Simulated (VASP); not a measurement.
TiCo: single point with PBE

Crystal: TiCo.

```
Ti Co
1.0
     2.98611    0.00000    0.00000
     0.00000    2.98611    0.00000
     0.00000    0.00000    2.98611
Ti Co
1 1
Direct
  0.00000 0.00000 0.00000
  0.50000 0.50000 0.50000
```

```json
{
  "Program": "VASP 6.6.1",
  "Task": "single point",
  "Functional": "PBE",
  "Potentials or basis": "VASP PAW PBE potentials, release 64 (Ti_sv, Co)",
  "Cutoff": "600 eV",
  "k mesh": "13 × 13 × 13",
  "Occupations": "fermi-dirac, width 0.03 eV",
  "Spin": "collinear spin, ferrimagnetic start",
  "Starting moments": "[1.0, -2.0] μB",
  "Dipole correction": "no",
  "Further INCAR settings": "ALGO = Normal; EDIFF = 1e-06; NBANDS = 22"
}
```

| Property | Result |
| --- | --- |
| Pressure | -0.6 GPa |
| Net moment | -0.88 μB per cell |
| Site moments | Ti +0.03; Co -0.96 μB |
| Valence electrons inside the program's atomic spheres | Ti 10.29; Co 8.29 |

Levels at points of the mesh, in eV from the Fermi level:
Spin up:
| k point | band 6 | band 7 | band 8 | band 9 | band 10 | band 11 | band 12 | band 13 | band 14 | band 15 |
| --- | --- | --- | --- | --- | --- | --- | --- | --- | --- | --- |
| (0.00, 0.00, 0.00) | -3.50 | -3.49 | -1.32 | -1.32 | -1.32 | 1.04 | 1.04 | 2.76 | 2.76 | 2.76 |
Spin down:
| k point | band 7 | band 8 | band 9 | band 10 | band 11 | band 12 | band 13 | band 14 | band 15 | band 16 |
| --- | --- | --- | --- | --- | --- | --- | --- | --- | --- | --- |
| (0.00, 0.00, 0.00) | -4.18 | -1.88 | -1.88 | -1.88 | 0.47 | 0.47 | 2.67 | 2.67 | 2.67 | 8.93 |

Run time: 70 s on 1 thread of Intel Xeon 8481C (shared host), peak memory 0.22 GiB.
